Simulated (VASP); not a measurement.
Si7P, 8 atoms in the cell. The structure is hexagonal, space group P-6m2 (No. 187). Conventional cell: a = 6.112 Å, b = 6.112 Å, c = 4.942 Å, α = 90.00°, β = 90.00°, γ = 120.00°. Within 4.0 Å of Si (site symmetry mm2) lie 10 Si at 3.03 to 3.07 Å and 2 P at 3.06 Å. Within 3.9 Å of Si (site symmetry mm2) lie 10 Si at 2.96 to 3.15 Å and 2 P at 3.00 Å. Si (site symmetry -6m2) has 12 Si at 3.03 to 3.06 Å within 4.0 Å. P (site symmetry -6m2) has 12 Si at 3.00 to 3.06 Å within 4.0 Å. The cell was generated, and may not be a known phase.

| Quantity | Value |
| --- | --- |
| Program | VASP 6.6.1 |
| Task | relaxation of cell and atoms |
| Functional | PBE |
| Potentials or basis | VASP PAW PBE potentials, release 64 (Si, P) |
| Cutoff | 500 eV |
| k mesh | 3 × 3 × 3 |
| Occupations | gaussian, width 0.2 eV |
| Spin | no spin polarisation |
| Dipole correction | no |
| Further INCAR settings | ALGO = Normal; EDIFF = 1e-07; IBRION = 2; EDIFFG = -0.08; NSW = 36; ISIF = 3 |

Potentials or basis: VASP PAW PBE potentials, release 64 (Si, P).

The run is started by

```console
$ cat potpaw_PBE.64/Si/POTCAR potpaw_PBE.64/P/POTCAR > POTCAR
$ mpirun -np 1 vasp_std > vasp.out
```

Hardware: 1 thread of Intel Xeon 8481C, on a shared host.

**Question.** Estimate the wall time of this run.

**Answer.** It took 4.8 min on 1 thread of Intel Xeon 8481C (shared host), peak memory 0.28 GiB. Counts: scf iterations 199, k points 6, ion steps 22.
